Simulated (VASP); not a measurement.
# LiGaSiH (P3m1) in VASP: single point with r2SCAN

Aim: the single point of LiGaSiH with r2SCAN.

Everything below comes from runs of VASP 6.6.1. Logs are shortened: lines on timing, memory, paths and dates and some standing lists are left out, and cuts for length are marked.

### 1 The cell of the first run

It takes space group P3m1 (No. 156, trigonal). Conventional cell: a = 3.719 Å, b = 3.719 Å, c = 4.443 Å, α = 90.00°, β = 90.00°, γ = 120.00°. Li (site symmetry 3m) has 3 H at 2.15 Å and 3 Si at 2.73 Å and 3 Ga at 2.79 Å within 2.8 Å. Within 2.2 Å of Ga (site symmetry 3m) lie 1 H at 1.63 Å. Within 2.2 Å of H (site symmetry 3m) lie 1 Ga at 1.63 Å and 3 Li at 2.15 Å. Si (site symmetry 3m) has 3 Ga at 2.36 Å and 3 Li at 2.73 Å and 3 H at 2.83 Å within 3.1 Å.

### 2 Single point, r2SCAN

The input, POSCAR:

```
LiGaSiH
1.0
    1.8597484927      3.2211788787      0.0000000000
   -1.8597484927      3.2211788787      0.0000000000
    0.0000000000      0.0000000000      4.4427750000
Li Ga H Si
1 1 1 1
Direct
    0.0000000000      0.0000000000     -0.0117141308
    0.6666666667      0.6666666667      0.5867107566
    0.6666666667      0.6666666667      0.9529725786
    0.3333333333      0.3333333333      0.3689307957
```

The input, INCAR.step1:

```
SYSTEM = LiGaSiH
  ALGO = Normal
  EDIFF = 1E-5
  ENCUT = 830
  GGA = PE
  GGA_COMPAT = .FALSE.
  ISMEAR = 1
  LASPH = .TRUE.
  LCHARG = .FALSE.
  LREAL = .FALSE.
  LWAVE = .TRUE.
  NBANDS = 18
  NELM = 120
  PREC = Accurate
  SIGMA = 0.2212
```

The input, INCAR.step2:

```
SYSTEM = LiGaSiH
  ALGO = Normal
  EDIFF = 1E-6
  ENCUT = 830
  GGA_COMPAT = .FALSE.
  ISIF = 2
  ISMEAR = 1
  ISTART = 1
  LASPH = .TRUE.
  LCHARG = .TRUE.
  LELF = .TRUE.
  LMIXTAU = .TRUE.
  LREAL = .FALSE.
  LVHAR = .TRUE.
  LWAVE = .FALSE.
  METAGGA = R2SCAN
  NBANDS = 18
  NELM = 120
  PREC = Accurate
  SIGMA = 0.2212
```

The input, KPOINTS:

```
k-points
0
G
  6 6 6
  0 0 0
```

Potentials or basis: VASP PAW PBE potentials, release 64 (Li_sv, Ga_d, H, Si).

Run with:

```sh
$ cat potpaw_PBE.64/Li_sv/POTCAR potpaw_PBE.64/Ga_d/POTCAR potpaw_PBE.64/H/POTCAR potpaw_PBE.64/Si/POTCAR > POTCAR
$ cp INCAR.step1 INCAR
$ mpirun -np 1 vasp_std > vasp.out
$ cp INCAR.step2 INCAR
$ mpirun -np 1 vasp_std > vasp.out
```

OUTCAR:

```text
SYSTEM = LiGaSiH
   EDIFF = 1E-6
   ENCUT = 830
   ISIF = 2
   ISMEAR = 1
   ISTART = 1
   LASPH = .TRUE.
   LREAL = .FALSE.
   METAGGA = R2SCAN
   NELM = 120
   PREC = Accurate

 ion  position               nearest neighbor table
   1  0.000  0.000  0.988-   4 2.73   4 2.73   4 2.73
   2  0.667  0.667  0.587-   3 1.63   4 2.36   4 2.36   4 2.36
   3  0.667  0.667  0.953-   2 1.63
   4  0.333  0.333  0.369-   2 2.36   2 2.36   2 2.36   1 2.73   1 2.73   1 2.73

  LATTYP: Found a hexagonal cell.
 ALAT       =     3.7194969854
 C/A-ratio  =     1.1944558679

  Lattice vectors:

 A1 = (   1.8597484927,  -3.2211788787,   0.0000000000)
 A2 = (   1.8597484927,   3.2211788787,   0.0000000000)
 A3 = (   0.0000000000,   0.0000000000,   4.4427750000)

Analysis of symmetry for initial positions (statically):
=====================================================================
 Subroutine PRICEL returns:
 Original cell was already a primitive cell.

 Routine SETGRP: Setting up the symmetry group for a
 hexagonal supercell.

 Subroutine GETGRP returns: Found  6 space group operations
 (whereof  6 operations were pure point group operations)
 out of a pool of 24 trial point group operations.

The static configuration has the point symmetry C_3v.

Analysis of symmetry for dynamics (positions and initial velocities):
=====================================================================
 Subroutine PRICEL returns:
 Original cell was already a primitive cell.

 Routine SETGRP: Setting up the symmetry group for a
 hexagonal supercell.

 Subroutine GETGRP returns: Found  6 space group operations
 (whereof  6 operations were pure point group operations)
 out of a pool of 24 trial point group operations.

The dynamic configuration has the point symmetry C_3v.

 Subroutine INISYM returns: Found  6 space group operations
 (whereof  6 operations are pure point group operations),
 and found     1 'primitive' translations

----------------------------------------------------------------------------------------

                                     Primitive cell

  volume of cell :      53.2296

  direct lattice vectors                    reciprocal lattice vectors
     1.859748493  3.221178879  0.000000000     0.268853558  0.155222674  0.000000000
    -1.859748493  3.221178879  0.000000000    -0.268853558  0.155222674  0.000000000
     0.000000000  0.000000000  4.442775000     0.000000000  0.000000000  0.225084547

  length of vectors
     3.719496985  3.719496985  4.442775000     0.310445349  0.310445349  0.225084547

  position of ions in fractional coordinates (direct lattice)
     0.000000000  0.000000000  0.988285869
     0.666666667  0.666666667  0.586710757
     0.666666667  0.666666667  0.952972579
     0.333333333  0.333333333  0.368930796

  ion indices of the primitive-cell ions
   primitive index   ion index
                 1           1
                 2           2
                 3           3
                 4           4

----------------------------------------------------------------------------------------

 KPOINTS: k-points

Automatic generation of k-mesh.
 Grid dimensions read from file:
 generate k-points for:    6    6    6

 Generating k-lattice:

  Cartesian coordinates                     Fractional coordinates (reciprocal lattice)
     0.044808926  0.025870446  0.000000000     0.166666667  0.000000000  0.000000000
    -0.044808926  0.025870446  0.000000000     0.000000000  0.166666667  0.000000000
     0.000000000  0.000000000  0.037514091     0.000000000  0.000000000  0.166666667

  Length of vectors
     0.051740891  0.051740891  0.037514091

  Shift w.r.t. Gamma in fractional coordinates (k-lattice)
     0.000000000  0.000000000  0.000000000

 Subroutine IBZKPT returns following result:
 ===========================================

 Found     34 irreducible k-points:

 Following reciprocal coordinates:
            Coordinates               Weight
  0.000000  0.000000  0.000000      1.000000
  0.166667 -0.000000  0.000000      6.000000
  0.333333 -0.000000  0.000000      6.000000
  0.500000 -0.000000  0.000000      3.000000
  0.333333  0.166667  0.000000      6.000000
  0.500000  0.166667  0.000000     12.000000
[... 16 lines left out ...]
  0.500000 -0.000000  0.333333      6.000000
  0.333333  0.166667  0.333333     12.000000
 [... further k-points ...]
   k-points           NKPTS =     34   k-points in BZ     NKDIM =     34   number of bands    NBANDS=     18
   number of dos      NEDOS =    301   number of ions     NIONS =      4
   total plane-waves  NPLWV =  54432
   dimension x,y,z NGX =    36 NGY =   36 NGZ =   42
   dimension x,y,z NGXF=    72 NGYF=   72 NGZF=   84
   ions per type =               1   1   1   1
   NGX,Y,Z   is equivalent  to a cutoff of  16.09, 16.09, 15.72 a.u.
   NGXF,Y,Z  is equivalent  to a cutoff of  32.18, 32.18, 31.43 a.u.
 SYSTEM =  LiGaSiH
   PREC   = accura    normal or accurate (medium, high low for compatibility)
   ISTART =      1    job   : 0-new  1-cont  2-samecut
   ICHARG =      0    charge: 1-file 2-atom 10-const
   ISPIN  =      1    spin polarized calculation?
   LNONCOLLINEAR =      F non collinear calculations
   LSORBIT =      F    spin-orbit coupling
   LASPH  =      T    aspherical Exc in radial PAW
   ENCUT  =  830.0 eV  61.00 Ry    7.81 a.u.   8.74  8.74 10.44*2*pi/ulx,y,z
   NELM   =    120;   NELMIN=  2; NELMDL=  0     # of ELM steps
   EDIFF  = 0.1E-05   stopping-criterion for ELM
   LREAL  =      F    real-space projection
   EDIFFG = 0.1E-04   stopping-criterion for IOM
   NSW    =      0    number of steps for IOM
   IBRION =     -1    ionic relax: 0-MD 1-quasi-New 2-CG
   NFREE  =      0    steps in history (QN), initial steepest desc. (CG)
   ISIF   =      2    stress and relaxation
   ISYM   =      2    0-nonsym 1-usesym 2-fastsym
   POTIM  = 0.5000    time-step for ionic-motion
   TEBEG  =    0.0;   TEEND  =   0.0 temperature during run
   PSTRESS=    0.0 pullay stress
   NELECT =      21.0000    total number of electrons
   NUPDOWN=      -1.0000    fix difference up-down
   EMIN   =  10.00;   EMAX   =-10.00  energy-range for DOS
   EFERMI =   0.00;   METHOD = LEGACY
   ISMEAR =     1;   SIGMA  =   0.22  broadening in eV -4-tet -1-fermi 0-gaus
   EFERMI_NEDOS =   21; number of points for ismear=-14 and -15
   IALGO  =     38    algorithm
   IMIX   =      4    mixing-type and parameters
     AMIX     =   0.40;   BMIX     =  1.00
     AMIX_MAG =   1.60;   BMIX_MAG =  1.00
  volume/ion in A,a.u.               =      13.31        89.80
  Fermi-wavevector in a.u.,A,eV,Ry     =   1.200688  2.268971 19.614859  1.441651
  Thomas-Fermi vector in A             =   2.336517
   LORBIT       =      0    0 simple, 1 ext, 2 COOP (PROOUT), +10 PAW based schemes
   METAGGA = R2SCAN    functional components
   LHFCALC =     F    Hartree Fock is set to
   AEXX    =    0.0000 exact exchange contribution
   IVDW    =     0    specifies the selected vdW correction
   LEPSILON=     F    determine dielectric tensor
   LRPA    =     F    only Hartree local field effects (RPA)
 non-spin polarized calculation
 Methfessel and Paxton  Order N= 1 SIGMA  =   0.22
  energy-cutoff  :      830.00
  volume of cell :       53.23
 maximum number of plane-waves:      2907
   NGX = 17   NGY = 17   NGZ = 21

 number of electron      20.9999999 magnetization

 Free energy of the ion-electron system (eV)
  ---------------------------------------------------
  ext. energy  EPLUGINS =         0.00000000
  ---------------------------------------------------
  free energy    TOTEN  =       -25.44462068 eV

  energy without entropy =      -25.43451175  energy(sigma->0) =      -25.44125104

 E-fermi :   4.1818     XC(G=0): -10.4637

 val. band max:        4.1751375288   @ k =   0.5000  -0.0000   0.0000
 cond. band min:       4.2610007893   @ k =   0.3333  -0.0000   0.5000
 fundamental gap:      0.0858632606
 Fermi energy:         4.1818174952

 k-point     1 :       0.0000    0.0000    0.0000
  band No.  band energies     occupation
      1     -43.5813      2.00000
      2     -10.6853      2.00000
      3     -10.6352      2.00000
      4     -10.6352      2.00000
      5     -10.5269      2.00000
      6     -10.5269      2.00000
[... 10 lines left out ...]
     17      15.5689      0.00000
     18      15.5689      0.00000

 k-point     2 :       0.1667   -0.0000    0.0000
  band No.  band energies     occupation
      1     -43.5810      2.00000
      2     -10.6793      2.00000
      3     -10.6428      2.00000
      4     -10.6234      2.00000
      5     -10.5340      2.00000
      6     -10.5250      2.00000
[... 10 lines left out ...]
     17      14.2558      0.00000
     18      14.8992      0.00000

 k-point     3 :       0.3333   -0.0000    0.0000
  band No.  band energies     occupation
      1     -43.5803      2.00000
      2     -10.6829      2.00000
      3     -10.6438      2.00000
      4     -10.6035      2.00000
      5     -10.5470      2.00000
      6     -10.5172      2.00000
[... 10 lines left out ...]
     17      14.0051      0.00000
     18      14.9235      0.00000

 k-point     4 :       0.5000   -0.0000    0.0000
  band No.  band energies     occupation
      1     -43.5800      2.00000
      2     -10.6911      2.00000
      3     -10.6388      2.00000
      4     -10.5960      2.00000
      5     -10.5528      2.00000
      6     -10.5106      2.00000
[... 375 lines left out ...]
      4     -10.6051      2.00000
      5     -10.5493      2.00000
      6     -10.5185      2.00000
[... 10 lines left out ...]
     17      15.1135      0.00000
     18      15.6332      0.00000

 k-point    23 :       0.5000   -0.0000    0.3333
  band No.  band energies     occupation
      1     -43.5799      2.00000
      2     -10.6908      2.00000
      3     -10.6203      2.00000
      4     -10.5979      2.00000
      5     -10.5550      2.00000
      6     -10.5118      2.00000
[... 10 lines left out ...]
     17      17.0503      0.00000
     18      17.2571      0.00000

 k-point    24 :       0.3333    0.1667    0.3333
  band No.  band energies     occupation
      1     -43.5804      2.00000
      2     -10.6705      2.00000
      3     -10.6360      2.00000
      4     -10.6093      2.00000
      5     -10.5446      2.00000
      6     -10.5238      2.00000
[... 10 lines left out ...]
     17      14.7144      0.00000
     18      15.9511      0.00000

 [... further k-points ...]

------------------------ aborting loop because EDIFF is reached ----------------------------------------

  FORCE on cell =-STRESS in cart. coord.  units (eV):
  Direction    XX          YY          ZZ          XY          YZ          ZX
  --------------------------------------------------------------------------------------
  -------------------------------------------------------------------------------------
  Total        2.3982381      2.3982381      2.5669622      0.0000000      0.0000000      0.0000000
  in kB       72.1854240     72.1854240     77.2639114      0.0000000      0.0000000      0.0000000
  external PRESSURE =      73.8782531 kB  Pullay stress =       0.0000000 kB

 VOLUME and BASIS-vectors are now :
 -----------------------------------------------------------------------------
  energy-cutoff  :      830.00
  volume of cell :       53.23
      direct lattice vectors                 reciprocal lattice vectors
     1.859748493  3.221178879  0.000000000     0.268853558  0.155222674  0.000000000
    -1.859748493  3.221178879  0.000000000    -0.268853558  0.155222674  0.000000000
     0.000000000  0.000000000  4.442775000     0.000000000  0.000000000  0.225084547

 POSITION                                       TOTAL-FORCE (eV/Angst)
 -----------------------------------------------------------------------------------
      0.00000      0.00000      4.39073        -0.000000      0.000000     -0.001697
      0.00000      4.29491      2.60662        -0.000000     -0.000000     -0.016544
      0.00000      4.29491      4.23384         0.000000      0.000000      0.028273
      0.00000      2.14745      1.63908         0.000000      0.000000     -0.010032
 -----------------------------------------------------------------------------------
    total drift:                               -0.000000     -0.000000      0.011647

  FREE ENERGIE OF THE ION-ELECTRON SYSTEM (eV)
  ---------------------------------------------------
  free  energy   TOTEN  =       -25.4446206841 eV

  energy  without entropy=      -25.4345117507  energy(sigma->0) =      -25.44125104
```

Wall time 3.8 min (1 thread of Intel Xeon 8481C, shared host); peak memory 0.29 GiB.

Results:

| Quantity | Value |
| --- | --- |
| Free energy | -25.4446 eV |
| Pressure | 7.4 GPa |
| Largest force | 0.028 eV/Å |
| Band gap on the k mesh | zero (an odd number of electrons rules out a gap without spin polarisation) |

Forces in eV/Å, atoms in the order of the input:
```
Li   0.000  0.000 -0.002
Ga   0.000  0.000 -0.017
H    0.000  0.000  0.028
Si   0.000  0.000 -0.010
```

Caveat: the cell stands under pressure; the PAW data sets were made with another functional, which shifts forces and pressure a little; an odd number of electrons without spin polarisation forces a metal; a magnetic or distorted state may lie lower.

The gap in the log of VASP goes by the Fermi energy; the results here count the filled bands.